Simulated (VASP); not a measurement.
Runs of VASP 6.6.1 on K. The cell holds a molecule in a box, 1 atom: a = 10.500 Å, b = 11.000 Å, c = 11.500 Å, α = 90.00°, β = 90.00°, γ = 90.00°. 

| level | potentials or basis | grid for exact exchange (PRECFOCK) | share of exact exchange | screening parameter | gap on the mesh (eV) | moment (μB) |
| --- | --- | --- | --- | --- | --- | --- |
| PBEsol | VASP PAW PBE potentials, release 64 (K_sv) | - | - | - | 1.02 | 1.00 |
| HSE06+D3(BJ) | VASP PAW PBE potentials, release 64 (K_sv) | Normal | 0.25 | 0.2079 1/Å | 1.36 | 1.00 |
| revPBE+D3(BJ) | VASP PAW PBE potentials, release 64 (K_sv) | - | - | - | (b) | 1.00 |
| LDA | VASP PAW LDA potentials, release 64 (K_sv) | - | - | - | (a) | 1.00 |
| PBE+D3(BJ) | VASP PAW PBE potentials, release 64 (K_sv) | - | - | - | 1.05 | 1.00 |

Alike in all rows: task single point; spin collinear; cell as given; k mesh 1 × 1 × 1; cutoff (eV) 400; smearing gaussian 0.005 eV.

Problem. Fill in the values left out.

Solution. (a) 0.65; (b) 0.87.

Time and hardware: 5 timed runs behind this needed 86 s to 16 min of wall time each (median 4.3 min), on one MPI rank of Intel Xeon (Emerald Rapids) or Intel Xeon 8481C. The hosts were shared, so the times are rough.
